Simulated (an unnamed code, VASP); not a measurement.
## One calculation of HfO2, two programs

File POSCAR:

```
HfO2
1.0
    2.9721009274      0.0000000000      0.0000000000
   -1.4860504637      2.5739149058      0.0000000000
    0.0000000000      0.0000000000     29.6840926408
Hf O
1 2
Direct
    0.3333333333      0.6666666667      0.3031926934
    0.6666666667      0.3333333333      0.3428069087
    0.6666666667      0.3333333333      0.2635784781
```

The input INCAR.step1:

```
SYSTEM = HfO2
PREC = Accurate
ENCUT = 520
ISMEAR = 0
SIGMA = 0.01
LREAL = .False.
LASPH = .True.
NELM = 80
LDIPOL = .True.
IDIPOL = 3
DIPOL = 0.5 0.5 0.303
NBANDS = 18
GGA = PE
ALGO = Normal
EDIFF = 1E-4
LWAVE = .True.
LCHARG = .False.
```

INCAR.step2

```
SYSTEM = HfO2
PREC = Accurate
ENCUT = 520
EDIFF = 1E-6
ISMEAR = 0
SIGMA = 0.01
LREAL = .False.
LASPH = .True.
NELM = 80
ALGO = Normal
ISIF = 2
LWAVE = .False.
LCHARG = .True.
LDIPOL = .True.
IDIPOL = 3
DIPOL = 0.5 0.5 0.303
METAGGA = R2SCAN
LMIXTAU = .True.
LELF = .True.
LVHAR = .True.
LVACPOTAV = .True.
NBANDS = 18
ISTART = 1
```

KPOINTS

```
regular mesh
0
Gamma
  12 12 1
  0 0 0
```

Input for the unnamed code:

```yaml
crystal:
  lattice:
    - [2.9721009274, 0.0, 0.0]
    - [-1.4860504637, 2.5739149058, 0.0]
    - [0.0, 0.0, 29.6840926408]
  atoms:
    - { symbol: Hf, position: [0.3333333333, 0.6666666667, 0.3031926934] }
    - { symbol: O, position: [0.6666666667, 0.3333333333, 0.3428069087] }
    - { symbol: O, position: [0.6666666667, 0.3333333333, 0.2635784781] }
  periodic: [true, true, false]
kpoints:
  mp_grid: { grid: [12, 12, 1] }
  band_path:
    path:
      - [0.0, 0.0, 0.0]
      - [0.5, 0.0, 0.0]
      - [0.3333333333, 0.3333333333, 0.0]
      - [0.2333333333, 0.2333333333, 0.0]
      - [0.151042, 0.151042, 0.0]
    npoints: 1
hamiltonian:
  xc: r2scan
scf:
  occupations: { method: fixed }
  n_extra_bands: 4
output:
  forces: true
  stress: true
  eigenvalues: true
```

Change from the starting cell: hydrostatic strain -4.0%.

Alike in both runs: task single point; functional r2SCAN; k mesh 12 × 12 × 1; no spin polarisation.

|  | VASP | unnamed code |
| --- | --- | --- |
| version | VASP 6.6.1 | unnamed code |
| potentials or method | VASP PAW PBE potentials, release 64 (Hf_pv, O) | plane waves, PAW |
| plane-wave cutoff (eV) | 520 | 500 |
| occupations | gaussian, width 0.01 eV | fixed |
| valence electrons in the cell | 22 | 38 |

|  | VASP | unnamed code | unnamed code less VASP |
| --- | --- | --- | --- |
| gap on the k mesh at the Fermi level (eV) | 2.70 | 2.74 | +0.033 |
| rms of the force components (eV/Å) | 0.083 | 0.001 | -0.0820 |

VASP's potentials were made for PBE, not for r2SCAN. Atom by atom the forces differ by 0.083 eV/Å (rms over components). VASP's potentials hold 22 valence electrons a cell and the unnamed code's 38, so a difference there can come from the potentials and not from the codes.

Neither program's run includes spin-orbit coupling.

Cost of the runs:

|  | unnamed code | VASP |
| --- | --- | --- |
| wall time | 11 s | not given |
| run on | 2 threads | 1 core |
| processor | AMD EPYC 7R13 (Zen 3) | Intel Xeon Platinum 8488C (Sapphire Rapids) |
| launch command | `dft run input.yaml --threads 2 --pin off --max-ram 20275MiB --backend cpu --events-out ev --progress --plain --runs-dir out` | `mpirun -np 1 vasp_std > vasp.out` |

Each run was timed once on a host shared with other jobs, which can slow it. A time includes anything else that the run computed. The unnamed code was a development build.
